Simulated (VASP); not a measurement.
# TiO (P1) in VASP: further runs

Runs on TiO. Level: PBEsol. Tasks: single point.

Program: VASP 6.6.1. These are calculated values, not measurements. Logs are shortened: lines on timing, memory, paths and dates and some standing lists are left out, and cuts for length are marked.

### Step 1. The cell of the first run

The typed cell holds 2 atoms: a = 3.055 Å, b = 3.081 Å, c = 3.278 Å, α = 90.52°, β = 89.55°, γ = 121.61°.

### Step 2. Single point, PBEsol

File INCAR:

```
SYSTEM = TiO
PREC = Accurate
ENCUT = 520
EDIFF = 1E-7
ISMEAR = 0
SIGMA = 0.1
LREAL = .FALSE.
LASPH = .TRUE.
NELM = 80
ALGO = Normal
ISIF = 2
LWAVE = .FALSE.
LCHARG = .FALSE.
GGA = PS
NBANDS = 16
```

File KPOINTS:

```
Automatic mesh
0
G
  1 1 1
  0 0 0
```

File POSCAR:

```
TiO
1.0
    3.0543329017     -0.0506268666      0.0118645954
   -1.5710106034      2.6498467261     -0.0139353822
    0.0126737107     -0.0098713744      3.2778685779
Ti O
1 1
Direct
    0.6620042567      0.2992635663     -0.0324780062
   -0.0537248611     -0.0316539179      0.4519320131
```

Potentials or basis: VASP PAW PBE potentials, release 64 (Ti_sv, O).

Launch:

```bash
> cat potpaw_PBE.64/Ti_sv/POTCAR potpaw_PBE.64/O/POTCAR > POTCAR
> mpirun -np 1 vasp_gam > vasp.out
```

OUTCAR:

```text
SYSTEM = TiO
   PREC = Accurate
   ENCUT = 520
   EDIFF = 1E-7
   ISMEAR = 0
   LREAL = .FALSE.
   LASPH = .TRUE.
   NELM = 80
   ISIF = 2
   GGA = PS

 ion  position               nearest neighbor table
   1  0.662  0.299  0.968-   2 2.30   2 2.35   2 2.37
   2  0.946  0.968  0.452-   1 2.30   1 2.35   1 2.37

  LATTYP: Found a triclinic cell.
 ALAT       =     3.0805772483
 B/A-ratio  =     0.9714705136
 C/A-ratio  =     1.0640564019
 COS(alpha) =     0.0013911083
 COS(beta)  =     0.0090857486
 COS(gamma) =     0.4943207438

  Lattice vectors:

 A1 = (  -1.5710106034,   2.6498467261,  -0.0139353822)
 A2 = (   1.4833222983,   2.5992198595,  -0.0020707868)
 A3 = (  -0.0126737107,   0.0098713744,  -3.2778685779)

Analysis of symmetry for initial positions (statically):
=====================================================================
 Subroutine PRICEL returns:
 Original cell was already a primitive cell.

 Routine SETGRP: Setting up the symmetry group for a
 triclinic supercell.

 Subroutine GETGRP returns: Found  1 space group operations
 (whereof  1 operations were pure point group operations)
 out of a pool of  2 trial point group operations.

The static configuration has the point symmetry C_1 .

Analysis of symmetry for dynamics (positions and initial velocities):
=====================================================================
 Subroutine PRICEL returns:
 Original cell was already a primitive cell.

 Routine SETGRP: Setting up the symmetry group for a
 triclinic supercell.

 Subroutine GETGRP returns: Found  1 space group operations
 (whereof  1 operations were pure point group operations)
 out of a pool of  2 trial point group operations.

The dynamic configuration has the point symmetry C_1 .

 Subroutine INISYM returns: Found  1 space group operations
 (whereof  1 operations are pure point group operations),
 and found     1 'primitive' translations

----------------------------------------------------------------------------------------

                                     Primitive cell

  volume of cell :      26.2681

  direct lattice vectors                    reciprocal lattice vectors
     3.054332902 -0.050626867  0.011864595     0.330655717  0.196031734 -0.000688109
    -1.571010603  2.649846726 -0.013935382     0.006313012  0.381129011  0.001123370
     0.012673711 -0.009871374  3.277868578    -0.001170005  0.000910757  0.305083561

  length of vectors
     3.054775495  3.080577248  3.277907943     0.384398384  0.381182947  0.305087164

  position of ions in fractional coordinates (direct lattice)
     0.662004257  0.299263566  0.967521994
     0.946275139  0.968346082  0.451932013

  ion indices of the primitive-cell ions
   primitive index   ion index
                 1           1
                 2           2

----------------------------------------------------------------------------------------

 KPOINTS: Automatic mesh

Automatic generation of k-mesh.
 Grid dimensions read from file:
 generate k-points for:    1    1    1

 Generating k-lattice:

  Cartesian coordinates                     Fractional coordinates (reciprocal lattice)
     0.330655717  0.196031734 -0.000688109     1.000000000  0.000000000 -0.000000000
     0.006313012  0.381129011  0.001123370     0.000000000  1.000000000  0.000000000
    -0.001170005  0.000910757  0.305083561     0.000000000  0.000000000  1.000000000

  Length of vectors
     0.384398384  0.381182947  0.305087164

  Shift w.r.t. Gamma in fractional coordinates (k-lattice)
     0.000000000  0.000000000  0.000000000

 Subroutine IBZKPT returns following result:
 ===========================================

 Found      1 irreducible k-points:

 Following reciprocal coordinates:
            Coordinates               Weight
  0.000000  0.000000  0.000000      1.000000
   k-points           NKPTS =      1   k-points in BZ     NKDIM =      1   number of bands    NBANDS=     16
   number of dos      NEDOS =    301   number of ions     NIONS =      2
   total plane-waves  NPLWV =  13824
   dimension x,y,z NGX =    24 NGY =   24 NGZ =   24
   dimension x,y,z NGXF=    48 NGYF=   48 NGZF=   48
   ions per type =               1   1
   NGX,Y,Z   is equivalent  to a cutoff of  13.06, 12.95, 12.17 a.u.
   NGXF,Y,Z  is equivalent  to a cutoff of  26.12, 25.90, 24.34 a.u.
 SYSTEM =  TiO
   PREC   = accura    normal or accurate (medium, high low for compatibility)
   ISTART =      0    job   : 0-new  1-cont  2-samecut
   ICHARG =      2    charge: 1-file 2-atom 10-const
   ISPIN  =      1    spin polarized calculation?
   LNONCOLLINEAR =      F non collinear calculations
   LSORBIT =      F    spin-orbit coupling
   LASPH  =      T    aspherical Exc in radial PAW
   ENCUT  =  520.0 eV  38.22 Ry    6.18 a.u.   5.68  5.73  6.09*2*pi/ulx,y,z
   NELM   =     80;   NELMIN=  2; NELMDL= -5     # of ELM steps
   EDIFF  = 0.1E-06   stopping-criterion for ELM
   LREAL  =      F    real-space projection
   EDIFFG = 0.1E-05   stopping-criterion for IOM
   NSW    =      0    number of steps for IOM
   IBRION =     -1    ionic relax: 0-MD 1-quasi-New 2-CG
   NFREE  =      0    steps in history (QN), initial steepest desc. (CG)
   ISIF   =      2    stress and relaxation
   ISYM   =      2    0-nonsym 1-usesym 2-fastsym
   POTIM  = 0.5000    time-step for ionic-motion
   TEBEG  =    0.0;   TEEND  =   0.0 temperature during run
   PSTRESS=    0.0 pullay stress
   NELECT =      18.0000    total number of electrons
   NUPDOWN=      -1.0000    fix difference up-down
   EMIN   =  10.00;   EMAX   =-10.00  energy-range for DOS
   EFERMI =   0.00;   METHOD = LEGACY
   ISMEAR =     0;   SIGMA  =   0.10  broadening in eV -4-tet -1-fermi 0-gaus
   EFERMI_NEDOS =   21; number of points for ismear=-14 and -15
   IALGO  =     38    algorithm
   IMIX   =      4    mixing-type and parameters
     AMIX     =   0.40;   BMIX     =  1.00
     AMIX_MAG =   1.60;   BMIX_MAG =  1.00
  volume/ion in A,a.u.               =      13.13        88.63
  Fermi-wavevector in a.u.,A,eV,Ry     =   1.443298  2.727437 28.342402  2.083108
  Thomas-Fermi vector in A             =   2.561721
   LORBIT       =      0    0 simple, 1 ext, 2 COOP (PROOUT), +10 PAW based schemes
   GGA     = PS    functional components
   LHFCALC =     F    Hartree Fock is set to
   AEXX    =    0.0000 exact exchange contribution
   IVDW    =     0    specifies the selected vdW correction
   LEPSILON=     F    determine dielectric tensor
   LRPA    =     F    only Hartree local field effects (RPA)
 non-spin polarized calculation
 Gauss-broadening in eV      SIGMA  =   0.10
  energy-cutoff  :      520.00
  volume of cell :       26.27
 maximum number of plane-waves:       358
 NGX is ok and might be reduce to    24
   NGX = 11   NGY = 11   NGZ = 13

 number of electron      17.9999995 magnetization

 Free energy of the ion-electron system (eV)
  ---------------------------------------------------
  ext. energy  EPLUGINS =         0.00000000
  ---------------------------------------------------
  free energy    TOTEN  =       -13.35306775 eV

  energy without entropy =      -13.35306775  energy(sigma->0) =      -13.35306775

 E-fermi :   5.7790     XC(G=0): -11.1405

 val. band max:        5.2805211379   @ k =   0.0000   0.0000   0.0000
 cond. band min:       7.5540693196   @ k =   0.0000   0.0000   0.0000
 fundamental gap:      2.2735481816
 Fermi energy:         5.7790221853

 k-point     1 :       0.0000    0.0000    0.0000
  band No.  band energies     occupation
      1     -50.7746      2.00000
      2     -27.0059      2.00000
      3     -26.9639      2.00000
      4     -26.7981      2.00000
      5     -11.3844      2.00000
      6       3.9455      2.00000
[... 8 lines left out ...]
     15      19.9014      0.00000
     16      21.4292      0.00000

------------------------ aborting loop because EDIFF is reached ----------------------------------------

  FORCE on cell =-STRESS in cart. coord.  units (eV):
  Direction    XX          YY          ZZ          XY          YZ          ZX
  --------------------------------------------------------------------------------------
  -------------------------------------------------------------------------------------
  Total       -1.5768708     -0.8076263     -3.1478373      2.3698880     -0.0599675      0.0060983
  in kB      -96.1783469    -49.2596905   -191.9965738    144.5469832     -3.6576107      0.3719533
  external PRESSURE =    -112.4782037 kB  Pullay stress =       0.0000000 kB

 VOLUME and BASIS-vectors are now :
 -----------------------------------------------------------------------------
  energy-cutoff  :      520.00
  volume of cell :       26.27
      direct lattice vectors                 reciprocal lattice vectors
     3.054332902 -0.050626867  0.011864595     0.330655717  0.196031734 -0.000688109
    -1.571010603  2.649846726 -0.013935382     0.006313012  0.381129011  0.001123370
     0.012673711 -0.009871374  3.277868578    -0.001170005  0.000910757  0.305083561

 POSITION                                       TOTAL-FORCE (eV/Angst)
 -----------------------------------------------------------------------------------
      1.56410      0.74994      3.17509        -1.398805     -0.118484      0.653890
      1.37468      2.51360      1.47911         1.398805      0.118484     -0.653890
 -----------------------------------------------------------------------------------
    total drift:                                0.000098      0.000029     -0.000379

  FREE ENERGIE OF THE ION-ELECTRON SYSTEM (eV)
  ---------------------------------------------------
  free  energy   TOTEN  =       -13.3530677527 eV

  energy  without entropy=      -13.3530677527  energy(sigma->0) =      -13.35306775
```

It took 2.6 s on 1 thread of Intel Xeon 6975P-C (Granite Rapids), shared host; peak memory 0.12 GiB.

What came out:

```yaml
Free_energy: -13.3531 eV
Pressure: -11.2 GPa
Largest_force: 1.549 eV/Å
Band_gap_on_the_k_mesh: 2.27 eV
```

Forces on the atoms (eV/Å):
```
Ti  -1.399 -0.118  0.654
O    1.399  0.118 -0.654
```

Caveat: the k points lie up to 2.42 Å⁻¹ apart; the PAW data sets were made with another functional, which shifts forces and pressure a little. A k mesh can miss the band edges.

### Step 3. Single point, PBEsol

File INCAR:

```
SYSTEM = TiO
PREC = Accurate
ENCUT = 520
EDIFF = 1E-6
ISMEAR = 0
SIGMA = 0.1
LREAL = .False.
LASPH = .True.
NELM = 100
ALGO = Normal
ISIF = 2
LWAVE = .False.
LCHARG = .False.
GGA = PS
NBANDS = 16
```

File KPOINTS:

```
Automatic mesh
0
Gamma
  4 4 2
  0 0 0
```

POSCAR is that of step 2.

Potentials or basis: VASP PAW PBE potentials, release 64 (Ti_sv, O).

Launch:

```bash
> cat potpaw_PBE.64/Ti_sv/POTCAR potpaw_PBE.64/O/POTCAR > POTCAR
> mpirun -np 1 vasp_std > vasp.out
```

Wall time 4.1 s (1 thread of Intel Xeon 6975P-C (Granite Rapids), shared host); peak memory 0.13 GiB.

It converged, with:

```
Free energy            : -17.2915 eV
Pressure               : -39.9 GPa
Largest force          : 0.386 eV/Å
Band gap on the k mesh : 0.41 eV, direct
```

Forces in eV/Å, atoms in the order of the input:
```
Ti  -0.359  0.014  0.140
O    0.359 -0.014 -0.140
```

Stress tensor (GPa, compression positive):
```
-30.79   6.39   0.34
  6.39 -30.53   0.06
  0.34   0.06 -58.33
```

Levels at points of the mesh, in eV from the valence-band top:
```
           k point  band 6  band 7  band 8  band 9  band 10  band 11  band 12  band 13
(0.00, 0.00, 0.00)   -4.07   -3.41   -3.22   -2.02     0.57     1.14     1.56     1.63
(0.50, 0.00, 0.00)   -6.13   -4.40   -3.56   -1.17     1.21     1.62     1.72     2.48
(0.00, 0.50, 0.00)   -6.26   -4.59   -3.54   -1.09     1.25     1.71     2.16     2.48
(0.50, 0.50, 0.00)   -6.42   -4.78   -3.20   -1.32     1.45     1.84     2.38     2.47
(0.00, 0.00, 0.50)   -6.89   -3.48   -2.75    0.00     0.41     0.67     1.52     2.18
(0.50, 0.00, 0.50)   -5.67   -5.57   -4.30   -0.20     1.20     2.09     2.43     2.73
(0.00, 0.50, 0.50)   -5.56   -5.50   -4.03   -0.52     1.09     2.07     2.41     2.53
(0.50, 0.50, 0.50)   -5.49   -5.47   -3.74   -0.80     1.15     2.04     2.36     2.48
```

Caveat: the k points lie up to 0.96 Å⁻¹ apart; the PAW data sets were made with another functional, which shifts forces and pressure a little.
